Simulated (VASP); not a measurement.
A run of VASP 6.6.1:

File INCAR:

```
SYSTEM = Ta3Ru
PREC = Accurate
ENCUT = 500
EDIFF = 1E-6
ISMEAR = 0
SIGMA = 0.1
LREAL = .FALSE.
LASPH = .TRUE.
NELM = 120
ALGO = Normal
ISIF = 2
LWAVE = .FALSE.
LCHARG = .FALSE.
GGA = PS
NBANDS = 32
GGA_COMPAT = .FALSE.
```

The input KPOINTS:

```
regular mesh
0
G
  16 16 6
  0 0 0
```

File POSCAR:

```
Ta3Ru
1.0
    1.6690900000     -2.3423110000      0.0000000000
    1.6690900000      2.3423110000      0.0000000000
    0.0000000000      0.0000000000      8.8141980000
Ta Ru
3 1
Direct
    0.5000000000      0.5000000000      0.7638840000
    0.0000000000      0.0000000000      0.5000000000
    0.5000000000      0.5000000000      0.2361160000
    0.0000000000      0.0000000000      0.0000000000
```

Potentials or basis: VASP PAW PBE potentials, release 64 (Ta_pv, Ru_pv).

The run is started by

```console
$ cat potpaw_PBE.64/Ta_pv/POTCAR potpaw_PBE.64/Ru_pv/POTCAR > POTCAR
$ mpirun -np 1 vasp_std > vasp.out
```

Hardware: 1 thread of Oxide Virtual Turin-like Processor, on a shared host.

How long does it take, and how much memory?

Run time: 10 min on 1 thread of Oxide Virtual Turin-like Processor (shared host), peak memory 0.55 GiB. Counts: scf iterations 16, k points 292.
